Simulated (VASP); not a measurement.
Mg2SO:

```
O S Mg
1.0
     3.62717    0.00000    0.00000
    -1.81359    3.14122    0.00000
     0.00000    0.00000    5.92297
O S Mg
1 1 2
Direct
  0.66667 0.33333 0.99986
  0.33333 0.66667 0.49662
  0.66667 0.33333 0.67017
  0.33333 0.66667 0.08335
```

Program: VASP 6.6.1. Alike in all runs: task single point; no spin polarisation; cell as given; k mesh 6 × 6 × 2; smearing gaussian 0.01 eV.

**Question.** Order these runs on this cell by their band gap on the k mesh, lowest first.
A. level LDA; potentials or basis VASP PAW LDA potentials, release 64 (O, S, Mg); cutoff (eV) 600
B. level HSE06; potentials or basis VASP PAW PBE potentials, release 64 (O, S, Mg); cutoff (eV) 520; grid for exact exchange (PRECFOCK) Normal; share of exact exchange 0.25; screening parameter 0.2079 1/Å
C. level r2SCAN; potentials or basis VASP PAW PBE potentials, release 64 (O, S, Mg); cutoff (eV) 660
D. level PBE; potentials or basis VASP PAW PBE potentials, release 64 (O, S, Mg); cutoff (eV) 600

**Answer.** A (1.36 eV), D (1.58 eV), C (2.13 eV), B (2.64 eV).

Caveats: all runs use coarse meshes.

Wall time of the runs with 4 atoms in the input: LDA single point, 8.8 s; PBE single point, 10 s; r2SCAN single point, 39 s; HSE06 single point, 7.5 min. They ran on one MPI rank of Intel Xeon 6975P-C (Granite Rapids). This isn't a like-for-like benchmark. The hosts were shared with other jobs, which can slow a run.
